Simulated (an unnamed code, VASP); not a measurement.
## One calculation of TiAl, two programs

```xyz
6
Lattice="0.0000 -3.1561 0.0000 0.0000 0.0000 -3.1561 9.4682 -1.0520 -1.0520" Properties=species:S:1:pos:R:3 pbc="T T T"
Ti    7.1012    0.0000    0.0000
Ti    0.7890    0.0000    0.0000
Ti    3.9451    0.0000    0.0000
Al    8.6792   -1.5780   -1.5780
Al    2.3671   -1.5780   -1.5780
Al    5.5231   -1.5780   -1.5780
```

Alike in both runs: task single point; functional PBEsol; k mesh 14 × 14 × 5; occupations gaussian, width 0.15 eV; no spin polarisation.

|  | VASP | unnamed code |
| --- | --- | --- |
| version | VASP 6.6.1 | unnamed code |
| potentials or method | VASP PAW PBE potentials, release 64 (Ti_sv, Al) | scalar-relativistic, plane waves, PAW |
| plane-wave cutoff (eV) | 520 | 520 |
| valence electrons in the cell | 45 | 45 |

```tsv
	VASP	unnamed code	unnamed code less VASP
gap on the k mesh at the Fermi level (eV)	none	none	-
pressure (GPa)	13.1	12.9	-0.24
traceless stress, the component that is largest in VASP (GPa)	24.34	24.10	-0.239
rms of the force components (eV/Å)	5.526	5.475	-0.0514
```

VASP's potentials were made for PBE, not for PBEsol, and the unnamed code warns of the same on its side. Atom by atom the forces differ by 0.053 eV/Å (rms over components). A gap of «none» marks a metal or a gap that the smearing closes.

Cost of the runs:

|  | VASP | unnamed code |
| --- | --- | --- |
| wall time | not given | 65 s |
| run on | 1 core | 2 threads |
| processor | AMD EPYC 7R43 (Zen 3) | Arm Neoverse V1 |
| launch command | `mpirun -np 1 vasp_std > vasp.out` | `dft run input.yaml --threads 2 --pin off --max-ram 4096MiB --backend cpu --events-out ev --progress --plain --runs-dir out` |

Each time is that of a single run on a shared host, so it is rough. A run may also have computed things that aren't shown. The unnamed code was a development build. These times show the scale of the cost.
